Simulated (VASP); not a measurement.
Input of a VASP 6.6.1 run:

The input INCAR:

```
SYSTEM = H2Pt9Se18S
ALGO     = Normal         ! electronic algorithm
EDIFF    = 1E-6           ! SCF threshold, eV
ENCUT    = 400            ! plane-wave cutoff, eV
GGA      = PS             ! functional
GGA_COMPAT= .FALSE.      
ISIF     = 2              ! what is computed and relaxed
ISMEAR   = -1             ! smearing method
LASPH    = .TRUE.         ! aspherical terms in the spheres
LCHARG   = .FALSE.        ! write CHGCAR
LREAL    = .FALSE.        ! projectors in reciprocal space
LWAVE    = .FALSE.        ! write WAVECAR
NBANDS   = 124            ! bands
NELM     = 120            ! most SCF steps
NELMDL   = -8           
PREC     = Accurate       ! precision mode
SIGMA    = 0.05           ! smearing width, eV
```

File KPOINTS:

```
k-points
0
G
  1 1 1
  0 0 0
```

The input POSCAR:

```
H2Pt9Se18S
1.0
   11.2500000000      0.0000000000      0.0000000000
   -5.6250000000      9.7427860000      0.0000000000
    0.0000000000      0.0000000000     13.9000000000
Pt Se S H
9 18 1 2
Direct
    0.0028978906      0.0076980034      0.1640863309
   -0.0081351935      0.3267340574      0.1721582734
    0.0052641310      0.6825460397      0.1735107914
    0.3410523884     -0.0062507788      0.1643093525
    0.3386439523      0.3489145713      0.1603381295
    0.3391661734      0.6654256801      0.1553741007
    0.6719943021     -0.0006158403      0.1609280576
    0.6788056818      0.3415758080      0.1771294964
    0.6902249331      0.6782454218      0.1723597122
    0.2215654175      0.0987397239      0.2616474820
    0.1143901536      0.2330647517      0.0715107914
    0.2270160991      0.4353477537      0.2578848921
    0.0786847966      0.5480362599      0.0885467626
    0.2285706459      0.7837901808      0.2687625899
    0.1113093915      0.8926810052      0.0764172662
    0.5573160932      0.0892455197      0.2640863309
    0.4455676423      0.2101041735      0.0832733813
    0.5785431492      0.4627218539      0.2535467626
    0.4644468716      0.5675070765      0.0769424460
    0.5573971257      0.7629542515      0.2597985612
    0.4546372896      0.8881545792      0.0703741007
    0.8851927365      0.1060476952      0.2559352518
    0.7766673064      0.2207479462      0.0695755396
    0.9029169673      0.4464739347      0.2641870504
    0.7840177227      0.5534043342      0.0901438849
    0.9064583942      0.7908723439      0.2585971223
    0.7812696524      0.9007793048      0.0771654676
    0.4140450220      0.8739389329      0.4721079137
    0.5419679926      0.8995270963      0.4362014388
    0.3664247408      0.9004405927      0.3901223022
```

Potentials or basis: VASP PAW PBE potentials, release 64 (Pt, Se, S, H).

Run with:

```bash
$ cat potpaw_PBE.64/Pt/POTCAR potpaw_PBE.64/Se/POTCAR potpaw_PBE.64/S/POTCAR potpaw_PBE.64/H/POTCAR > POTCAR
$ mpirun -np 1 vasp_gam > vasp.out
```

(1) What does it give for the largest force?

## Answers

(1) 3.116 eV/Å.

Caveat: the k points lie up to 0.64 Å⁻¹ apart; the PAW data sets were made with another functional, which shifts forces and pressure a little.

The PBEsol single point behind this (30 atoms in its input) took 4.3 min on one MPI rank of AMD EPYC 9R45 (Zen 5). The host was shared with other jobs, which can slow a run.
